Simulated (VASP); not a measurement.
# Ag (P-1) in VASP: notebook

The runs below take Ag through single point, relaxation of the atoms, with r2SCAN.

Program: VASP 6.6.1. These are calculated values, not measurements. Logs are shortened: lines on timing, memory, paths and dates and some standing lists are left out, and cuts for length are marked.

## 1. The cell of the first run

The typed cell holds 2 atoms: a = 5.164 Å, b = 2.815 Å, c = 2.646 Å, α = 71.24°, β = 77.03°, γ = 100.80°.

## 2. Single point, r2SCAN

Input file POSCAR:

```
Ag
1.0
    4.6914998700      0.7364204100      2.0274009400
   -1.6310110500      0.9796927900      2.0748011300
    0.0549566700     -1.7200186300      2.0102015200
Ag
2
Direct
    0.9981753070      0.8961358069      0.0644986714
    0.4860176930      0.5360501931      0.9997923286
```

Input file INCAR.step1:

```
SYSTEM = Ag
  PREC = Accurate
  ENCUT = 520
  ISMEAR = -1
  SIGMA = 0.1
  LREAL = .FALSE.
  LASPH = .TRUE.
  NELM = 100
  NBANDS = 18
  GGA = PE
  ALGO = Normal
  EDIFF = 1E-4
  LWAVE = .TRUE.
  LCHARG = .FALSE.
```

Input file INCAR.step2:

```
SYSTEM = Ag
  PREC = Accurate
  ENCUT = 520
  EDIFF = 1E-7
  ISMEAR = -1
  SIGMA = 0.1
  LREAL = .FALSE.
  LASPH = .TRUE.
  NELM = 100
  ALGO = Normal
  ISIF = 2
  LWAVE = .FALSE.
  LCHARG = .FALSE.
  METAGGA = R2SCAN
  LMIXTAU = .TRUE.
  NBANDS = 18
  ISTART = 1
```

Input file KPOINTS:

```
Automatic mesh
0
G
  4 7 7
  0 0 0
```

Potentials or basis: VASP PAW PBE potentials, release 64 (Ag).

Run with:

```bash
> cat potpaw_PBE.64/Ag/POTCAR > POTCAR
> cp INCAR.step1 INCAR
> mpirun -np 1 vasp_std > vasp.out
> cp INCAR.step2 INCAR
> mpirun -np 1 vasp_std > vasp.out
```

OUTCAR:

```text
SYSTEM = Ag
   PREC = Accurate
   ENCUT = 520
   EDIFF = 1E-7
   ISMEAR = -1
   LREAL = .FALSE.
   LASPH = .TRUE.
   NELM = 100
   ISIF = 2
   METAGGA = R2SCAN
   ISTART = 1

 ion  position               nearest neighbor table
   1  0.998  0.896  0.064-   2 2.71   2 2.74   2 2.88   2 2.93   2 3.06   2 3.47
   2  0.486  0.536  1.000-   1 2.71   1 2.74   1 2.88   1 2.93   1 3.06   1 3.47

  LATTYP: Found a triclinic cell.
 ALAT       =     5.1636073265
 B/A-ratio  =     1.3091499807
 C/A-ratio  =     1.7213157840
 COS(alpha) =     0.0101821858
 COS(beta)  =     0.6552364167
 COS(gamma) =     0.7540368649

  Lattice vectors:

 A1 = (  -4.6914998700,  -0.7364204100,  -2.0274009400)
 A2 = (  -6.2675542500,  -1.4767462500,   2.0576017100)
 A3 = (  -3.1704021600,   1.7239240600,  -8.1226051100)

Analysis of symmetry for initial positions (statically):
=====================================================================
 Subroutine PRICEL returns:
 Original cell was already a primitive cell.

 Routine SETGRP: Setting up the symmetry group for a
 triclinic supercell.

 Subroutine GETGRP returns: Found  2 space group operations
 (whereof  1 operations were pure point group operations)
 out of a pool of  2 trial point group operations.

The static configuration has the point symmetry C_1 .
 The point group associated with its full space group is S_2 .

Analysis of symmetry for dynamics (positions and initial velocities):
=====================================================================
 Subroutine PRICEL returns:
 Original cell was already a primitive cell.

 Routine SETGRP: Setting up the symmetry group for a
 triclinic supercell.

 Subroutine GETGRP returns: Found  2 space group operations
 (whereof  1 operations were pure point group operations)
 out of a pool of  2 trial point group operations.

The dynamic configuration has the point symmetry C_1 .
 The point group associated with its full space group is S_2 .

 Subroutine INISYM returns: Found  2 space group operations
 (whereof  1 operations are pure point group operations),
 and found     1 'primitive' translations

----------------------------------------------------------------------------------------

                                     Primitive cell

  volume of cell :      34.0588

  direct lattice vectors                    reciprocal lattice vectors
     4.691499870  0.736420410  2.027400940     0.162603492  0.099612642  0.080787649
    -1.631011050  0.979692790  2.074801130    -0.145851403  0.273628152  0.238115941
     0.054956670 -1.720018630  2.010201520    -0.013456271 -0.382886370  0.170215682

  length of vectors
     5.163607326  2.815101195  2.646203785     0.207097123  0.390952936  0.419233136

  position of ions in fractional coordinates (direct lattice)
     0.998175307  0.896135807  0.064498671
     0.486017693  0.536050193  0.999792329

  ion indices of the primitive-cell ions
   primitive index   ion index
                 1           1
                 2           2

----------------------------------------------------------------------------------------

 KPOINTS: Automatic mesh

Automatic generation of k-mesh.
 Grid dimensions read from file:
 generate k-points for:    4    7    7

 Generating k-lattice:

  Cartesian coordinates                     Fractional coordinates (reciprocal lattice)
     0.040650873  0.024903161  0.020196912     0.250000000  0.000000000  0.000000000
    -0.020835915  0.039089736  0.034016563     0.000000000  0.142857143  0.000000000
    -0.001922324 -0.054698053  0.024316526     0.000000000  0.000000000  0.142857143

  Length of vectors
     0.051774281  0.055850419  0.059890448

  Shift w.r.t. Gamma in fractional coordinates (k-lattice)
     0.000000000  0.000000000  0.000000000

 Subroutine IBZKPT returns following result:
 ===========================================

 Found     99 irreducible k-points:

 Following reciprocal coordinates:
            Coordinates               Weight
  0.000000  0.000000  0.000000      1.000000
  0.250000  0.000000 -0.000000      2.000000
  0.500000  0.000000 -0.000000      1.000000
  0.000000  0.142857  0.000000      2.000000
  0.250000  0.142857  0.000000      2.000000
  0.500000  0.142857  0.000000      2.000000
[... 16 lines left out ...]
 -0.250000  0.142857  0.142857      2.000000
 -0.000000  0.285714  0.142857      2.000000
 [... further k-points ...]
   k-points           NKPTS =     99   k-points in BZ     NKDIM =     99   number of bands    NBANDS=     18
   number of dos      NEDOS =    301   number of ions     NIONS =      2
   total plane-waves  NPLWV =  19200
   dimension x,y,z NGX =    40 NGY =   24 NGZ =   20
   dimension x,y,z NGXF=    80 NGYF=   48 NGZF=   40
   ions per type =               2
   NGX,Y,Z   is equivalent  to a cutoff of  12.88, 14.17, 12.56 a.u.
   NGXF,Y,Z  is equivalent  to a cutoff of  25.76, 28.35, 25.13 a.u.
 SYSTEM =  Ag
   PREC   = accura    normal or accurate (medium, high low for compatibility)
   ISTART =      1    job   : 0-new  1-cont  2-samecut
   ICHARG =      0    charge: 1-file 2-atom 10-const
   ISPIN  =      1    spin polarized calculation?
   LNONCOLLINEAR =      F non collinear calculations
   LSORBIT =      F    spin-orbit coupling
   LASPH  =      T    aspherical Exc in radial PAW
   ENCUT  =  520.0 eV  38.22 Ry    6.18 a.u.   9.60  5.23  4.92*2*pi/ulx,y,z
   NELM   =    100;   NELMIN=  2; NELMDL=  0     # of ELM steps
   EDIFF  = 0.1E-06   stopping-criterion for ELM
   LREAL  =      F    real-space projection
   EDIFFG = 0.1E-05   stopping-criterion for IOM
   NSW    =      0    number of steps for IOM
   IBRION =     -1    ionic relax: 0-MD 1-quasi-New 2-CG
   NFREE  =      0    steps in history (QN), initial steepest desc. (CG)
   ISIF   =      2    stress and relaxation
   ISYM   =      2    0-nonsym 1-usesym 2-fastsym
   POTIM  = 0.5000    time-step for ionic-motion
   TEBEG  =    0.0;   TEEND  =   0.0 temperature during run
   PSTRESS=    0.0 pullay stress
   NELECT =      22.0000    total number of electrons
   NUPDOWN=      -1.0000    fix difference up-down
   EMIN   =  10.00;   EMAX   =-10.00  energy-range for DOS
   EFERMI =   0.00;   METHOD = LEGACY
   ISMEAR =    -1;   SIGMA  =   0.10  broadening in eV -4-tet -1-fermi 0-gaus
   EFERMI_NEDOS =   21; number of points for ismear=-14 and -15
   IALGO  =     38    algorithm
   IMIX   =      4    mixing-type and parameters
     AMIX     =   0.40;   BMIX     =  1.00
     AMIX_MAG =   1.60;   BMIX_MAG =  1.00
  volume/ion in A,a.u.               =      17.03       114.92
  Fermi-wavevector in a.u.,A,eV,Ry     =   1.415162  2.674268 27.248147  2.002682
  Thomas-Fermi vector in A             =   2.536629
   LORBIT       =      0    0 simple, 1 ext, 2 COOP (PROOUT), +10 PAW based schemes
   METAGGA = R2SCAN    functional components
   LHFCALC =     F    Hartree Fock is set to
   AEXX    =    0.0000 exact exchange contribution
   IVDW    =     0    specifies the selected vdW correction
   LEPSILON=     F    determine dielectric tensor
   LRPA    =     F    only Hartree local field effects (RPA)
 non-spin polarized calculation
  energy-cutoff  :      520.00
  volume of cell :       34.06
 maximum number of plane-waves:       933
 NGX is ok and might be reduce to    40

 number of electron      21.9999998 magnetization

 Free energy of the ion-electron system (eV)
  ---------------------------------------------------
  ext. energy  EPLUGINS =         0.00000000
  ---------------------------------------------------
  free energy    TOTEN  =       -42.43335880 eV

  energy without entropy =      -42.42083848  energy(sigma->0) =      -42.42709864

 E-fermi :   8.4602     XC(G=0): -12.9339

 val. band max:        8.4339754421   @ k =   0.2500  -0.4286   0.1429
 cond. band min:       8.5531113639   @ k =   0.2500   0.4286   0.4286
 fundamental gap:      0.1191359218
 Fermi energy:         8.4602133778

 k-point     1 :       0.0000    0.0000    0.0000
  band No.  band energies     occupation
      1       0.4926      2.00000
      2       1.6165      2.00000
      3       2.4316      2.00000
      4       2.4403      2.00000
      5       2.7148      2.00000
      6       4.2021      2.00000
[... 10 lines left out ...]
     17      26.6647      0.00000
     18      27.8790      0.00000

 k-point     2 :       0.2500    0.0000   -0.0000
  band No.  band energies     occupation
      1       0.9450      2.00000
      2       1.6639      2.00000
      3       2.3076      2.00000
      4       2.4697      2.00000
      5       2.9462      2.00000
      6       3.9776      2.00000
[... 10 lines left out ...]
     17      27.3080      0.00000
     18      27.9193      0.00000

 k-point     3 :       0.5000    0.0000   -0.0000
  band No.  band energies     occupation
      1       1.6032      2.00000
      2       1.6937      2.00000
      3       2.3122      2.00000
      4       2.5536      2.00000
      5       3.4702      2.00000
      6       3.6917      2.00000
[... 10 lines left out ...]
     17      27.8345      0.00000
     18      28.2551      0.00000

 k-point     4 :       0.0000    0.1429    0.0000
  band No.  band energies     occupation
      1       0.9846      2.00000
      2       1.7611      2.00000
      3       2.4687      2.00000
      4       2.6177      2.00000
      5       2.9212      2.00000
      6       3.9403      2.00000
[... 375 lines left out ...]
      4       2.7818      2.00000
      5       2.9860      2.00000
      6       3.3711      2.00000
[... 10 lines left out ...]
     17      26.8602      0.00000
     18      27.2410      0.00000

 k-point    23 :      -0.2500    0.1429    0.1429
  band No.  band energies     occupation
      1       1.6408      2.00000
      2       2.2343      2.00000
      3       2.5420      2.00000
      4       2.8554      2.00000
      5       3.1407      2.00000
      6       3.6984      2.00000
[... 10 lines left out ...]
     17      25.4974      0.00000
     18      26.7834      0.00000

 k-point    24 :      -0.0000    0.2857    0.1429
  band No.  band energies     occupation
      1       2.0402      2.00000
      2       2.3209      2.00000
      3       2.8312      2.00000
      4       2.9782      2.00000
      5       3.0718      2.00000
      6       3.5706      2.00000
[... 10 lines left out ...]
     17      27.2878      0.00000
     18      27.8696      0.00000

 [... further k-points ...]

------------------------ aborting loop because EDIFF is reached ----------------------------------------

  FORCE on cell =-STRESS in cart. coord.  units (eV):
  Direction    XX          YY          ZZ          XY          YZ          ZX
  --------------------------------------------------------------------------------------
  -------------------------------------------------------------------------------------
  Total        0.3067938      1.1263814      3.4660139      0.4490137     -1.3412612      0.5340947
  in kB       14.4320508     52.9867094    163.0466213     21.1222948    -63.0949890     25.1246357
  external PRESSURE =      76.8217938 kB  Pullay stress =       0.0000000 kB

 VOLUME and BASIS-vectors are now :
 -----------------------------------------------------------------------------
  energy-cutoff  :      520.00
  volume of cell :       34.06
      direct lattice vectors                 reciprocal lattice vectors
     4.691499870  0.736420410  2.027400940     0.162603492  0.099612642  0.080787649
    -1.631011050  0.979692790  2.074801130    -0.145851403  0.273628152  0.238115941
     0.054956670 -1.720018630  2.010201520    -0.013456271 -0.382886370  0.170215682

 POSITION                                       TOTAL-FORCE (eV/Angst)
 -----------------------------------------------------------------------------------
      3.22488      1.50208      4.01266        -0.006251     -0.000588      0.000407
      1.46079     -0.83658      4.10733         0.006251      0.000588     -0.000407
 -----------------------------------------------------------------------------------
    total drift:                                0.000024      0.000010      0.000000

  FREE ENERGIE OF THE ION-ELECTRON SYSTEM (eV)
  ---------------------------------------------------
  free  energy   TOTEN  =       -42.4333588042 eV

  energy  without entropy=      -42.4208384825  energy(sigma->0) =      -42.42709864
```

Run time: 2.4 min. Hardware: 1 thread of Intel Xeon Platinum 8259CL at 2.50GHz (Skylake/Cascade Lake), shared host; peak memory 0.19 GiB.

Results:

```yaml
Free_energy: -42.4334 eV
Pressure: 7.7 GPa
Largest_force: 0.006 eV/Å
Band_gap_on_the_k_mesh: zero (bands 11 and 12 overlap by 6.23 eV)
```

Forces in eV/Å, atoms in the order of the input:
```
Ag  -0.006 -0.001  0.000
Ag   0.006  0.001  0.000
```

Caveat: the k points lie up to 0.38 Å⁻¹ apart, too coarse for converged energies and pressures of a metal; the PAW data sets were made with another functional, which shifts forces and pressure a little.

## 3. Relaxation of the atoms, r2SCAN

Input file POSCAR:

```
Ag
1.0
    4.6914998700      0.7364204100      2.0274009400
   -1.6310110500      0.9796927900      2.0748011300
    0.0549566700     -1.7200186300      2.0102015200
Ag
2
Direct
    0.9609020000      0.9127410000      0.0712950000
    0.5232910000      0.5194450000      0.9929960000
```

Input file INCAR.step1:

```
SYSTEM = Ag
ALGO = Normal ; EDIFF = 1E-4
ENCUT = 520 ; GGA = PE
ISMEAR = -1 ; LASPH = .TRUE.
LCHARG = .FALSE. ; LREAL = .FALSE.
LWAVE = .TRUE. ; NELM = 100
PREC = Accurate ; SIGMA = 0.1
```

Input file INCAR.step2:

```
SYSTEM = Ag
ALGO = Normal ; EDIFF = 1E-6
EDIFFG = -0.01 ; ENCUT = 520
IBRION = 2 ; ISIF = 2
ISMEAR = -1 ; ISTART = 1
LASPH = .TRUE. ; LCHARG = .FALSE.
LMIXTAU = .TRUE. ; LREAL = .FALSE.
LWAVE = .FALSE. ; METAGGA = R2SCAN
NELM = 100 ; NSW = 60
PREC = Accurate ; SIGMA = 0.1
```

Input file KPOINTS:

```
k-points
0
G
  4 7 7
  0 0 0
```

Potentials or basis: VASP PAW PBE potentials, release 64 (Ag).

Run with:

```bash
> cat potpaw_PBE.64/Ag/POTCAR > POTCAR
> cp INCAR.step1 INCAR
> mpirun -np 1 vasp_std > vasp.out
> cp INCAR.step2 INCAR
> mpirun -np 1 vasp_std > vasp.out
```

Run time: 40 min. Hardware: 1 thread of Intel Xeon Platinum 8259CL at 2.50GHz (Skylake/Cascade Lake), shared host; peak memory 0.2 GiB.

Results (log left out):

| Item | Value |
| --- | --- |
| Free energy | -42.4333 eV |
| Energy gained by relaxing | 235.3 meV/atom |
| Ionic steps | 33 |
| Pressure after relaxing | 7.7 GPa |
| Largest force after relaxing | 0.009 eV/Å |
| Band gap on the k mesh | zero (bands 11 and 12 overlap by 6.28 eV) |

Forces on the atoms (eV/Å):
```
Ag  -0.001 -0.007 -0.005
Ag   0.001  0.007  0.005
```

Stress tensor (GPa, compression positive):
```
 1.06  2.13  2.67
 2.13  5.41 -6.18
 2.67 -6.18 16.57
```

Step by step:
| step | energy change (eV) | largest force (eV/Å) | pressure (GPa) |
| --- | --- | --- | --- |
| 1 | 0.0000 | 3.2858 | 16.24 |
| 2 | -0.4629 | 0.0739 | 7.75 |
| 3 | -0.4629 | 0.0735 | 7.76 |
| 4 | -0.4634 | 0.0679 | 7.75 |
| 5 | -0.4647 | 0.0537 | 7.72 |
| 6 | -0.4665 | 0.0331 | 7.71 |
| 7 | -0.4667 | 0.0409 | 7.74 |
| 8 | -0.4671 | 0.0267 | 7.70 |
| 9 | -0.4674 | 0.0281 | 7.70 |
| 10 | -0.4679 | 0.0731 | 7.69 |
| 11 | -0.4677 | 0.1727 | 7.69 |
| 12 | -0.4680 | 0.1164 | 7.69 |
| 13 | -0.4681 | 0.1170 | 7.69 |
| 14 | -0.4682 | 0.1152 | 7.69 |
| 15 | -0.4683 | 0.1137 | 7.69 |
| 16 | -0.4687 | 0.1112 | 7.68 |
| 17 | -0.4692 | 0.1037 | 7.68 |
| 18 | -0.4699 | 0.0827 | 7.69 |
| 19 | -0.4699 | 0.0775 | 7.69 |
| 20 | -0.4701 | 0.0532 | 7.69 |
| 21 | -0.4704 | 0.0208 | 7.70 |
| 22 | -0.4704 | 0.0213 | 7.70 |
| 23 | -0.4704 | 0.0236 | 7.70 |
| 24 | -0.4705 | 0.0152 | 7.69 |
| 25 | -0.4706 | 0.0107 | 7.69 |
| 26 | -0.4706 | 0.0174 | 7.67 |
| 27 | -0.4706 | 0.0113 | 7.68 |
| 28 | -0.4706 | 0.0128 | 7.68 |
| 29 | -0.4706 | 0.0122 | 7.68 |
| 30 | -0.4706 | 0.0120 | 7.68 |
| 31 | -0.4706 | 0.0112 | 7.68 |
| 32 | -0.4707 | 0.0122 | 7.68 |
| 33 | -0.4707 | 0.0091 | 7.68 |

Final structure:
```cif
data_structure
_symmetry_space_group_name_H-M 'P 1'
_symmetry_Int_Tables_number 1
_cell_length_a 5.1636
_cell_length_b 2.8151
_cell_length_c 2.6462
_cell_angle_alpha 71.238
_cell_angle_beta 77.030
_cell_angle_gamma 100.801
_cell_volume 34.06
loop_
_atom_site_label
_atom_site_type_symbol
_atom_site_fract_x
_atom_site_fract_y
_atom_site_fract_z
_atom_site_occupancy
Ag1 Ag 0.99805 0.90285 0.05971 1
Ag2 Ag 0.48615 0.52933 0.00458 1
```

Levels at points of the mesh, in eV from the Fermi level:
```
           k point  band 7  band 8  band 9  band 10  band 11  band 12  band 13  band 14  band 15
(0.00, 0.00, 0.00)   -4.10   -4.06   -3.89    -3.75    -3.20    -0.57     3.32    15.74    15.97
(0.50, 0.00, 0.00)   -4.60   -4.07   -4.00    -3.93    -3.54    -3.45    10.46    11.14    14.63
```

Caveat: the k points lie up to 0.38 Å⁻¹ apart, too coarse for converged energies and pressures of a metal; the PAW data sets were made with another functional, which shifts forces and pressure a little.

The gap in the log of VASP goes by the Fermi energy; the results here count the filled bands.